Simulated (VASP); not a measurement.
Write the native input for VASP 6.6.1 that does the following.

* Task: single point
* Functional: PBE
* Potentials or basis: VASP PAW PBE potentials, release 64 (Cd, Te)
* Cutoff: 500 eV
* k mesh: 8 × 8 × 8
* Occupations: gaussian, width 0.02 eV
* Spin: no spin polarisation
* Dipole correction: no
* Further INCAR settings: ALGO = Normal; EDIFF = 1e-06; NBANDS = 16

The structure of CdTe lies in POSCAR:

```
CdTe
1.0
    0.0184029896      3.3245017928      3.2904430708
    3.3245017928      0.0184029896      3.2904430708
    3.3429047824      3.3429047824      0.0000000000
Cd Te
1 1
Direct
    0.0010566656      0.0010566656     -0.0010566656
    0.2489433344      0.2489433344      0.2510566656
```

This cell differs from its parent crystal: strained cell.

The input as run:

INCAR

```
  PREC = Accurate
  ENCUT = 500
  EDIFF = 1E-6
  ISMEAR = 0
  SIGMA = 0.02
  LREAL = F
  LASPH = T
  NELM = 120
  ALGO = Normal
  ISIF = 2
  LWAVE = F
  LCHARG = F
  GGA = PE
  NBANDS = 16
  GGA_COMPAT = F
```

KPOINTS

```
Automatic mesh
0
Gamma
  8 8 8
```

Potentials or basis: VASP PAW PBE potentials, release 64 (Cd, Te).

Command:

```sh
$ cat potpaw_PBE.64/Cd/POTCAR potpaw_PBE.64/Te/POTCAR > POTCAR
$ mpirun -np 1 vasp_std > vasp.out
```

Results of the run:

```json
{"Pressure": "0.0 GPa", "Band gap on the k mesh": "0.55 eV"}
```

Caveat: the cell differs from its parent crystal (strained cell); spin-orbit coupling is left out, which moves the levels of the heavy elements.

It took 110 s on 1 thread of Intel Xeon 8259CL, on a shared host, peak memory 0.28 GiB.
